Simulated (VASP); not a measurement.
**SnGe3Te4: single point with PBE**

Crystal: SnGe3Te4.

```
CELL_PARAMETERS angstrom
4.41976 0.00000 0.02674
0.00000 4.27494 0.00000
-0.50435 0.00000 12.25923
ATOMIC_POSITIONS crystal
Sn 0.00212 0.00000 0.49548
Ge 0.03529 0.00000 0.99511
Ge 0.54542 0.50000 0.74536
Ge 0.53023 0.50000 0.23714
Te 0.97739 0.00000 0.76194
Te 0.48471 0.50000 0.51198
Te 0.95886 0.00000 0.24691
Te 0.46598 0.50000 0.00608
```

```yaml
Program: VASP 6.6.1
Task: single point
Functional: PBE
Potentials_or_basis: VASP PAW PBE potentials, release 64 (Sn_d, Ge_d, Te)
Cutoff: 500 eV
k_mesh: 8 × 8 × 4
Occupations: gaussian, width 0.02 eV
Spin: no spin polarisation
```

- Pressure: 0.9 GPa
- Largest force: 0.014 eV/Å
- Band gap on the k mesh: 0.29 eV

Forces on the atoms (eV/Å):
```
Sn  -0.001  0.000  0.005
Ge  -0.007  0.000  0.013
Ge  -0.007  0.000  0.010
Ge  -0.007  0.000  0.007
Te   0.007  0.000 -0.008
Te   0.000  0.000 -0.009
Te   0.007  0.000 -0.007
Te   0.006  0.000 -0.011
```

Levels at points of the mesh, in eV from the valence-band top:
| k point | band 36 | band 37 | band 38 | band 39 | band 40 | band 41 | band 42 | band 43 | band 44 | band 45 |
| --- | --- | --- | --- | --- | --- | --- | --- | --- | --- | --- |
| (0.00, 0.00, 0.00) | -2.01 | -1.88 | -1.79 | -1.74 | -1.56 | 2.04 | 2.10 | 2.37 | 2.52 | 2.53 |
| (0.50, 0.00, 0.00) | -1.44 | -0.96 | -0.91 | -0.54 | -0.02 | 0.41 | 0.56 | 0.71 | 0.75 | 0.91 |
| (0.00, 0.50, 0.00) | -1.80 | -1.29 | -1.00 | -0.48 | 0.00 | 0.29 | 0.53 | 0.54 | 0.62 | 0.86 |
| (0.50, 0.50, 0.00) | -3.50 | -3.46 | -3.42 | -0.87 | -0.55 | 1.08 | 1.12 | 2.14 | 2.28 | 4.90 |
| (0.00, 0.00, 0.50) | -2.18 | -2.17 | -2.07 | -0.88 | -0.75 | 1.44 | 1.61 | 2.16 | 2.27 | 2.65 |
| (0.50, 0.00, 0.50) | -1.46 | -0.89 | -0.82 | -0.70 | -0.19 | 0.85 | 0.88 | 0.90 | 1.05 | 1.06 |
| (0.00, 0.50, 0.50) | -1.78 | -1.12 | -1.11 | -1.02 | -0.32 | 0.60 | 0.85 | 0.85 | 0.87 | 0.96 |
| (0.50, 0.50, 0.50) | -3.78 | -2.49 | -2.44 | -2.32 | -2.22 | 2.57 | 2.63 | 2.67 | 3.01 | 3.49 |

Wall time 14 min on 1 thread of Intel Xeon 8259CL, with other jobs on the host, peak memory 0.88 GiB.

Caveat: spin-orbit coupling is left out, which moves the levels of the heavy elements. A k mesh can miss the band edges.
